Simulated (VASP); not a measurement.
# Zn34GaO36 (a cell with a defect) in VASP: single point with r2SCAN

Aim: the single point of Zn34GaO36 (a cell with a defect) with r2SCAN.

Everything below comes from runs of VASP 6.6.1. Logs are shortened: lines on timing, memory, paths and dates and some standing lists are left out, and cuts for length are marked.

## (1) The cell of the first run

The cell holds a defect, 71 atoms: a = 9.706 Å, b = 9.706 Å, c = 10.423 Å, α = 90.00°, β = 90.00°, γ = 120.00°.

## (2) Single point, r2SCAN

POSCAR

```
Zn34GaO36
1.0
    9.7055781384      0.0000000000      0.0000000000
   -4.8527890692      8.4052772263      0.0000000000
    0.0000000000      0.0000000000     10.4228337338
Ga Zn O
1 34 36
Direct
    0.1111111111      0.2222222222      0.7226627529
    0.1124826972      0.5500169161      0.2460252898
    0.1098165500      0.5582390617      0.7526309886
    0.1124826972      0.8957991145      0.2460252898
    0.1098165500      0.8849108216      0.7526309886
    0.4375342188      0.2208506361      0.2460252898
    0.4484225117      0.2235167833      0.7526309886
    0.4375342188      0.5500169161      0.2460252898
    0.4484225117      0.5582390617      0.7526309886
    0.4444444444      0.8888888889      0.2473692331
    0.4444444444      0.8888888889      0.7513119300
    0.7833164173      0.2208506361      0.2460252898
    0.7750942717      0.2235167833      0.7526309886
    0.7777777778      0.5555555556      0.2511057757
    0.7777777778      0.5555555556      0.7500306596
    0.7833164173      0.8957991145      0.2460252898
    0.7750942717      0.8849108216      0.7526309886
    0.2244982477      0.1088350856      0.4962697415
    0.2186418863      0.1146914470      0.9993212423
    0.2244982477      0.4489964955      0.4962697415
    0.2186418863      0.4372837727      0.9993212423
    0.2220917527      0.7777125430      0.4965498093
    0.2218726495      0.7776029914      1.0047009277
    0.5556207903      0.1112415806      0.4965498093
    0.5557303419      0.1114606839      1.0047009277
    0.5548346182      0.4440839758      0.4983675415
    0.5556659448      0.4444996391      1.0021887536
    0.5556207903      0.7777125430      0.4965498093
    0.5557303419      0.7776029914      1.0047009277
    0.8843368379      0.1088350856      0.4962697415
    0.8960495607      0.1146914470      0.9993212423
    0.8892493575      0.4440839758      0.4983675415
    0.8888336943      0.4444996391      1.0021887536
    0.8892493575      0.7784987151      0.4983675415
    0.8888336943      0.7776673885      1.0021887536
    0.2284897236      0.1048436097      0.1803758319
    0.2226381749      0.1106951585      0.6970864443
    0.2284897236      0.4569794472      0.1803758319
    0.2226381749      0.4452763497      0.6970864443
    0.2206501629      0.7769917481      0.1926063158
    0.2229246734      0.7781290034      0.6873498955
    0.5563415852      0.1126831704      0.1926063158
    0.5552043300      0.1104086599      0.6873498955
    0.5576289096      0.4454811215      0.1908105166
    0.5553398292      0.4443365813      0.6883926438
    0.5563415852      0.7769917481      0.1926063158
    0.5552043300      0.7781290034      0.6873498955
    0.8763538861      0.1048436097      0.1803758319
    0.8880569836      0.1106951585      0.6970864443
    0.8878522119      0.4454811215      0.1908105166
    0.8889967521      0.4443365813      0.6883926438
    0.8878522119      0.7757044237      0.1908105166
    0.8889967521      0.7779935041      0.6883926438
    0.1111111111      0.2222222222      0.5144975898
    0.1111111111      0.2222222222      0.9114276999
    0.1109365997      0.5551846393      0.4390162877
    0.1099097984      0.5561651738      0.9394275663
    0.1109365997      0.8890852938      0.4390162877
    0.1099097984      0.8870779579      0.9394275663
    0.4442480396      0.2223967336      0.4390162877
    0.4462553754      0.2234235349      0.9394275663
    0.4442480396      0.5551846393      0.4390162877
    0.4462553754      0.5561651738      0.9394275663
    0.4444444444      0.8888888889      0.4390758251
    0.4444444444      0.8888888889      0.9401133071
    0.7781486941      0.2223967336      0.4390162877
    0.7771681595      0.2234235349      0.9394275663
    0.7777777778      0.5555555556      0.4413543924
    0.7777777778      0.5555555556      0.9387245288
    0.7781486941      0.8890852938      0.4390162877
    0.7771681595      0.8870779579      0.9394275663
```

INCAR.step1

```
SYSTEM = Zn34GaO36
PREC     = Accurate       ! precision mode
ENCUT    = 580            ! plane-wave cutoff, eV
ISMEAR   = 0              ! smearing method
SIGMA    = 0.02           ! smearing width, eV
LREAL    = Auto         
LASPH    = .True.         ! aspherical terms in the spheres
NELM     = 120            ! most SCF steps
NELECT   = 638.0        
NBANDS   = 360            ! bands
GGA      = PE             ! functional
ALGO     = Normal         ! electronic algorithm
EDIFF    = 1E-5           ! SCF threshold, eV
LWAVE    = .True.         ! write WAVECAR
LCHARG   = .False.        ! write CHGCAR
GGA_COMPAT= .False.
```

INCAR.step2

```
SYSTEM = Zn34GaO36
PREC     = Accurate       ! precision mode
ENCUT    = 580            ! plane-wave cutoff, eV
EDIFF    = 1E-6           ! SCF threshold, eV
ISMEAR   = 0              ! smearing method
SIGMA    = 0.02           ! smearing width, eV
LREAL    = Auto         
LASPH    = .True.         ! aspherical terms in the spheres
NELM     = 120            ! most SCF steps
ALGO     = Normal         ! electronic algorithm
ISIF     = 2              ! what is computed and relaxed
LWAVE    = .False.        ! write WAVECAR
LCHARG   = .False.        ! write CHGCAR
METAGGA  = R2SCAN         ! meta-GGA
LMIXTAU  = .True.       
NELECT   = 638.0        
NBANDS   = 360            ! bands
ISTART   = 1            
GGA_COMPAT= .False.
```

KPOINTS

```
regular mesh
0
Gamma
  1 1 1
  0 0 0
```

Potentials or basis: VASP PAW PBE potentials, release 64 (Ga_d, Zn, O).

The run is started by

```console
> cat potpaw_PBE.64/Ga_d/POTCAR potpaw_PBE.64/Zn/POTCAR potpaw_PBE.64/O/POTCAR > POTCAR
> cp INCAR.step1 INCAR
> mpirun -np 1 vasp_gam > vasp.out
> cp INCAR.step2 INCAR
> mpirun -np 1 vasp_gam > vasp.out
```

OUTCAR:

```text
SYSTEM = Zn34GaO36
   PREC = Accurate
   ENCUT = 580
   EDIFF = 1E-6
   ISMEAR = 0
   LREAL = Auto
   LASPH = .True.
   NELM = 120
   ISIF = 2
   METAGGA = R2SCAN
   NELECT = 638.0
   ISTART = 1

 ion  position               nearest neighbor table
   1  0.111  0.222  0.723-  37 1.89  49 1.89  39 1.89  55 1.97  54 2.17
   2  0.112  0.550  0.246-  38 1.89  50 1.98  40 1.99  56 2.01
   3  0.110  0.558  0.753-  57 1.95  41 1.97  51 1.97  39 1.98
   4  0.112  0.896  0.246-  36 1.89  52 1.98  40 1.99  58 2.01
   5  0.110  0.885  0.753-  59 1.95  41 1.97  53 1.97  37 1.98
   6  0.438  0.221  0.246-  36 1.89  44 1.98  42 1.99  60 2.01
   7  0.448  0.224  0.753-  61 1.95  43 1.97  45 1.97  37 1.98
[... 62 lines left out ...]
  70  0.778  0.889  0.439-  30 1.94  34 1.96  28 1.96  16 2.01
  71  0.777  0.887  0.939-  17 1.95  35 1.97  29 1.98  31 2.01

  LATTYP: Found a hexagonal cell.
 ALAT       =     9.7055781384
 C/A-ratio  =     1.0739013777

  Lattice vectors:

 A1 = (   9.7055781384,   0.0000000000,   0.0000000000)
 A2 = (  -4.8527890692,   8.4052772263,   0.0000000000)
 A3 = (   0.0000000000,   0.0000000000,  10.4228337338)

Analysis of symmetry for initial positions (statically):
=====================================================================
 Subroutine PRICEL returns:
 Original cell was already a primitive cell.

 Routine SETGRP: Setting up the symmetry group for a
 hexagonal supercell.

 Subroutine GETGRP returns: Found  6 space group operations
 (whereof  2 operations were pure point group operations)
 out of a pool of 24 trial point group operations.

The static configuration has the point symmetry C_1h.
 The point group associated with its full space group is C_3v.

Analysis of symmetry for dynamics (positions and initial velocities):
=====================================================================
 Subroutine PRICEL returns:
 Original cell was already a primitive cell.

 Routine SETGRP: Setting up the symmetry group for a
 hexagonal supercell.

 Subroutine GETGRP returns: Found  6 space group operations
 (whereof  2 operations were pure point group operations)
 out of a pool of 24 trial point group operations.

The dynamic configuration has the point symmetry C_1h.
 The point group associated with its full space group is C_3v.

 Subroutine INISYM returns: Found  6 space group operations
 (whereof  2 operations are pure point group operations),
 and found     1 'primitive' translations

----------------------------------------------------------------------------------------

                                     Primitive cell

  volume of cell :     850.2747

  direct lattice vectors                    reciprocal lattice vectors
     9.705578138  0.000000000  0.000000000     0.103033532  0.059486438  0.000000000
    -4.852789069  8.405277226  0.000000000     0.000000000  0.118972875  0.000000000
     0.000000000  0.000000000 10.422833734     0.000000000  0.000000000  0.095943198

  length of vectors
     9.705578138  9.705578138 10.422833734     0.118972875  0.118972875  0.095943198

  position of ions in fractional coordinates (direct lattice)
     0.111111111  0.222222222  0.722662753
     0.112482697  0.550016916  0.246025290
     0.109816550  0.558239062  0.752630989
     0.112482697  0.895799115  0.246025290
[... 166 lines left out ...]
 Found      1 irreducible k-points:

 Following reciprocal coordinates:
            Coordinates               Weight
  0.000000  0.000000  0.000000      1.000000
   k-points           NKPTS =      1   k-points in BZ     NKDIM =      1   number of bands    NBANDS=    360
   number of dos      NEDOS =    301   number of ions     NIONS =     71
   total plane-waves  NPLWV = 537600
   dimension x,y,z NGX =    80 NGY =   80 NGZ =   84
   dimension x,y,z NGXF=   160 NGYF=  160 NGZF=  168
   ions per type =               1  34  36
   NGX,Y,Z   is equivalent  to a cutoff of  13.70, 13.70, 13.40 a.u.
   NGXF,Y,Z  is equivalent  to a cutoff of  27.41, 27.41, 26.80 a.u.
 SYSTEM =  Zn34GaO36
   PREC   = accura    normal or accurate (medium, high low for compatibility)
   ISTART =      1    job   : 0-new  1-cont  2-samecut
   ICHARG =      0    charge: 1-file 2-atom 10-const
   ISPIN  =      1    spin polarized calculation?
   LNONCOLLINEAR =      F non collinear calculations
   LSORBIT =      F    spin-orbit coupling
   LASPH  =      T    aspherical Exc in radial PAW
   ENCUT  =  580.0 eV  42.63 Ry    6.53 a.u.  19.06 19.06 20.47*2*pi/ulx,y,z
   NELM   =    120;   NELMIN=  2; NELMDL=  0     # of ELM steps
   EDIFF  = 0.1E-05   stopping-criterion for ELM
   LREAL  =      T    real-space projection
   EDIFFG = 0.1E-04   stopping-criterion for IOM
   NSW    =      0    number of steps for IOM
   IBRION =     -1    ionic relax: 0-MD 1-quasi-New 2-CG
   NFREE  =      0    steps in history (QN), initial steepest desc. (CG)
   ISIF   =      2    stress and relaxation
   ISYM   =      2    0-nonsym 1-usesym 2-fastsym
   POTIM  = 0.5000    time-step for ionic-motion
   TEBEG  =    0.0;   TEEND  =   0.0 temperature during run
   PSTRESS=    0.0 pullay stress
   NELECT =     638.0000    total number of electrons
   NUPDOWN=      -1.0000    fix difference up-down
   EMIN   =  10.00;   EMAX   =-10.00  energy-range for DOS
   EFERMI =   0.00;   METHOD = LEGACY
   ISMEAR =     0;   SIGMA  =   0.02  broadening in eV -4-tet -1-fermi 0-gaus
   EFERMI_NEDOS =   21; number of points for ismear=-14 and -15
   IALGO  =     38    algorithm
   IMIX   =      4    mixing-type and parameters
     AMIX     =   0.40;   BMIX     =  1.00
     AMIX_MAG =   1.60;   BMIX_MAG =  1.00
  volume/ion in A,a.u.               =      11.98        80.82
  Fermi-wavevector in a.u.,A,eV,Ry     =   1.487631  2.811216 30.110330  2.213047
  Thomas-Fermi vector in A             =   2.600768
   LORBIT       =      0    0 simple, 1 ext, 2 COOP (PROOUT), +10 PAW based schemes
   METAGGA = R2SCAN    functional components
   LHFCALC =     F    Hartree Fock is set to
   AEXX    =    0.0000 exact exchange contribution
   IVDW    =     0    specifies the selected vdW correction
   LEPSILON=     F    determine dielectric tensor
   LRPA    =     F    only Hartree local field effects (RPA)
 non-spin polarized calculation
 Gauss-broadening in eV      SIGMA  =   0.02
  energy-cutoff  :      580.00
  volume of cell :      850.27
 maximum number of plane-waves:     13446
 NGX is ok and might be reduce to    80

 number of electron     637.9999980 magnetization

 Free energy of the ion-electron system (eV)
  ---------------------------------------------------
  ext. energy  EPLUGINS =         0.00000000
  ---------------------------------------------------
  free energy    TOTEN  =      -640.92316623 eV

  energy without entropy =     -640.92316623  energy(sigma->0) =     -640.92316623

 E-fermi :   1.3960     XC(G=0): -11.5951

 val. band max:        1.2445373664   @ k =   0.0000   0.0000   0.0000
 cond. band min:       2.1862885663   @ k =   0.0000   0.0000   0.0000
 fundamental gap:      0.9417511999
 Fermi energy:         1.3959702714

 k-point     1 :       0.0000    0.0000    0.0000
  band No.  band energies     occupation
      1     -18.5761      2.00000
      2     -18.1497      2.00000
      3     -18.1303      2.00000
      4     -18.1302      2.00000
      5     -17.9542      2.00000
      6     -17.8847      2.00000
[... 323 lines left out ...]
    330       6.6531      0.00000
    331       6.6614      0.00000
 [bands above 331 left out]

------------------------ aborting loop because EDIFF is reached ----------------------------------------

  FORCE on cell =-STRESS in cart. coord.  units (eV):
  Direction    XX          YY          ZZ          XY          YZ          ZX
  --------------------------------------------------------------------------------------
  -------------------------------------------------------------------------------------
  Total       15.2588096     15.2588096      7.6180135      0.0000000      0.0000000      0.0000000
  in kB       28.7522591     28.7522591     14.3546648      0.0000000      0.0000000      0.0000000
  external PRESSURE =      23.9530610 kB  Pullay stress =       0.0000000 kB

 VOLUME and BASIS-vectors are now :
 -----------------------------------------------------------------------------
  energy-cutoff  :      580.00
  volume of cell :      850.27
      direct lattice vectors                 reciprocal lattice vectors
     9.705578138  0.000000000  0.000000000     0.103033532  0.059486438  0.000000000
    -4.852789069  8.405277226  0.000000000     0.000000000  0.118972875  0.000000000
     0.000000000  0.000000000 10.422833734     0.000000000  0.000000000  0.095943198

 POSITION                                       TOTAL-FORCE (eV/Angst)
 -----------------------------------------------------------------------------------
      0.00000      1.86784      7.53219         0.000000      0.000000      0.000484
     -1.57741      4.62304      2.56428        -0.024835      0.003455      0.007479
     -1.64318      4.69215      7.84455         0.007494      0.000195     -0.009543
     -3.25541      7.52944      2.56428        -0.009425     -0.023236      0.007479
     -3.22845      7.43792      7.84455         0.003916      0.006393     -0.009543
      3.17478      1.85631      2.56428         0.015410      0.019780      0.007479
[... 63 lines left out ...]
      3.23784      7.47301      4.57579         0.001236     -0.008162     -0.010632
      3.23806      7.45614      9.79150        -0.002821      0.007768      0.006078
 -----------------------------------------------------------------------------------
    total drift:                               -0.000000     -0.007181     -0.370052

  FREE ENERGIE OF THE ION-ELECTRON SYSTEM (eV)
  ---------------------------------------------------
  free  energy   TOTEN  =      -640.9231662284 eV

  energy  without entropy=     -640.9231662284  energy(sigma->0) =     -640.92316623
```

It took 1.9 h on 1 thread of AMD EPYC 7R13, shared host; peak memory 1.2 GiB.

What came out:

* Free energy: -640.9232 eV
* Largest force: 0.074 eV/Å

Forces in eV/Å, atoms in the order of the input:
```
Ga   0.000  0.000  0.000
Zn  -0.025  0.003  0.007
Zn   0.007  0.000 -0.010
Zn  -0.009 -0.023  0.007
Zn   0.004  0.006 -0.010
Zn   0.015  0.020  0.007
Zn  -0.004 -0.007 -0.010
Zn   0.025  0.003  0.007
Zn  -0.007  0.000 -0.010
Zn   0.000  0.000 -0.007
Zn   0.000  0.000  0.015
Zn  -0.015  0.020  0.007
Zn   0.004 -0.007 -0.010
Zn   0.000  0.000  0.016
Zn   0.000  0.000  0.035
Zn   0.009 -0.023  0.007
Zn  -0.004  0.006 -0.010
Zn   0.025 -0.014 -0.011
Zn  -0.004  0.002 -0.050
Zn   0.000  0.029 -0.011
Zn   0.000 -0.004 -0.050
Zn   0.004  0.002 -0.012
Zn  -0.003 -0.002 -0.005
Zn   0.000 -0.004 -0.012
Zn   0.000  0.004 -0.005
Zn   0.000  0.000  0.009
Zn   0.000  0.000 -0.002
Zn  -0.004  0.002 -0.012
Zn   0.003 -0.002 -0.005
Zn  -0.025 -0.014 -0.011
Zn   0.004  0.002 -0.050
Zn   0.000  0.000  0.009
Zn   0.000  0.000 -0.002
Zn   0.000  0.000  0.009
Zn   0.000  0.000 -0.002
O   -0.054  0.031  0.030
O    0.064 -0.037 -0.007
O    0.000 -0.062  0.030
O    0.000  0.074 -0.007
O   -0.012 -0.007  0.029
O    0.004  0.002 -0.012
O    0.000  0.014  0.029
O    0.000 -0.004 -0.012
O    0.002  0.001  0.014
O    0.000  0.000  0.000
O    0.012 -0.007  0.029
O   -0.004  0.002 -0.012
O    0.054  0.031  0.030
O   -0.064 -0.037 -0.007
O   -0.002  0.001  0.014
O    0.000  0.000  0.000
O    0.000 -0.002  0.014
O    0.000  0.000  0.000
O    0.000  0.000  0.004
O    0.000  0.000  0.005
O   -0.008  0.003 -0.011
O    0.008 -0.001  0.006
O   -0.001 -0.008 -0.011
O    0.003  0.008  0.006
O    0.006  0.005 -0.011
O   -0.005 -0.006  0.006
O    0.008  0.003 -0.011
O   -0.008 -0.001  0.006
O    0.000  0.000 -0.002
O    0.000  0.000  0.006
O   -0.006  0.005 -0.011
O    0.005 -0.006  0.006
O    0.000  0.000  0.004
O    0.000  0.000  0.015
O    0.001 -0.008 -0.011
O   -0.003  0.008  0.006
```

Caveat: the k points lie up to 0.75 Å⁻¹ apart; the cell carries a net charge on a neutralising background, which shifts energy and pressure; the cell is charged against a uniform background, so pressure and absolute levels hang on convention; the PAW data sets were made with another functional, which shifts forces and pressure a little.
